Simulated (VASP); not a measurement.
Here is a VASP 6.6.1 calculation.

The input INCAR:

```
SYSTEM = GaP
ALGO     = Normal         ! electronic algorithm
EDIFF    = 1E-6           ! SCF threshold, eV
ENCUT    = 500            ! plane-wave cutoff, eV
GGA      = PE             ! functional
GGA_COMPAT= .FALSE.      
ISIF     = 2              ! what is computed and relaxed
ISMEAR   = 0              ! smearing method
LASPH    = .TRUE.         ! aspherical terms in the spheres
LCHARG   = .FALSE.        ! write CHGCAR
LREAL    = .FALSE.        ! projectors in reciprocal space
LWAVE    = .FALSE.        ! write WAVECAR
NBANDS   = 16             ! bands
NELM     = 120            ! most SCF steps
PREC     = Accurate       ! precision mode
SIGMA    = 0.02           ! smearing width, eV
```

The input KPOINTS:

```
k-points
0
G
  8 8 8
  0 0 0
```

The input POSCAR:

```
GaP
1.0
    0.0000000000      2.7533029093      2.7533029093
    2.7533029093      0.0000000000      2.7533029093
    2.7533029093      2.7533029093      0.0000000000
Ga P
1 1
Direct
    0.0000000000      0.0000000000      0.0000000000
    0.2500000000      0.2500000000      0.2500000000
```

Potentials or basis: VASP PAW PBE potentials, release 64 (Ga_d, P).

Command:

```sh
$ cat potpaw_PBE.64/Ga_d/POTCAR potpaw_PBE.64/P/POTCAR > POTCAR
$ mpirun -np 1 vasp_std > vasp.out
```

(1) Estimate the pressure.

(2) What does it give for the band gap on the k mesh?

Results:

(1) -0.1 GPa.

(2) 1.57 eV.

Timing: the PBE single point behind this (2 atoms in its input) took 56 s (wall time) on one MPI rank of Intel Xeon 8259CL. The host was shared with other jobs, which can slow a run.
